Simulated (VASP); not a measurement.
Set up this calculation in VASP 6.6.1, as the native input.

```yaml
Task: single point
Functional: LDA
Potentials_or_basis: VASP PAW LDA potentials, release 64 (K_sv, Ti_sv, F_h)
Cutoff: 1350 eV
k_mesh: 6 × 6 × 6
Occupations: gaussian, width 0.02 eV
Spin: no spin polarisation
Dipole_correction: no
Further_INCAR_settings: ALGO = Normal; EDIFF = 1e-06; NBANDS = 46
```

The structure of K2TiF6 lies in POSCAR:

```
K2TiF6
1.0
    5.3874366741      0.0000000000      0.0000000000
   -2.6937183370      4.6656570211      0.0000000000
    0.0000000000      0.0000000000      4.2811582932
K Ti F
2 1 6
Direct
    0.3333333333      0.6666666667      0.7154311265
    0.6666666667      0.3333333333      0.2845688735
    0.0000000000      0.0000000000      0.0000000000
    0.1646333045      0.8353666955      0.2382133219
    0.1646333045      0.3292666090      0.2382133219
    0.6707333910      0.8353666955      0.2382133219
    0.8353666955      0.1646333045      0.7617866781
    0.3292666090      0.1646333045      0.7617866781
    0.8353666955      0.6707333910      0.7617866781
```

The input as run:

INCAR

```
SYSTEM = K2TiF6
  PREC = Accurate
  ENCUT = 1350
  EDIFF = 1E-6
  ISMEAR = 0
  SIGMA = 0.02
  LREAL = .FALSE.
  LASPH = .TRUE.
  NELM = 120
  ALGO = Normal
  ISIF = 2
  LWAVE = .FALSE.
  LCHARG = .FALSE.
  GGA = CA
  NBANDS = 46
  GGA_COMPAT = .FALSE.
```

KPOINTS

```
regular mesh
0
G
  6 6 6
  0 0 0
```

Potentials or basis: VASP PAW LDA potentials, release 64 (K_sv, Ti_sv, F_h).

Run with:

```console
$ cat potpaw_LDA.64/K_sv/POTCAR potpaw_LDA.64/Ti_sv/POTCAR potpaw_LDA.64/F_h/POTCAR > POTCAR
$ mpirun -np 1 vasp_std > vasp.out
```

Results of the run:

| Quantity | Value |
| --- | --- |
| Pressure | 5.9 GPa |
| Largest force | 0.112 eV/Å |
| Band gap on the k mesh | 5.04 eV |

Caveat: the cell stands under pressure.

It took 9.9 min on 1 thread of Intel(R) Xeon(R) 6975P-C (Granite Rapids), with other jobs on the host, peak memory 0.79 GiB.
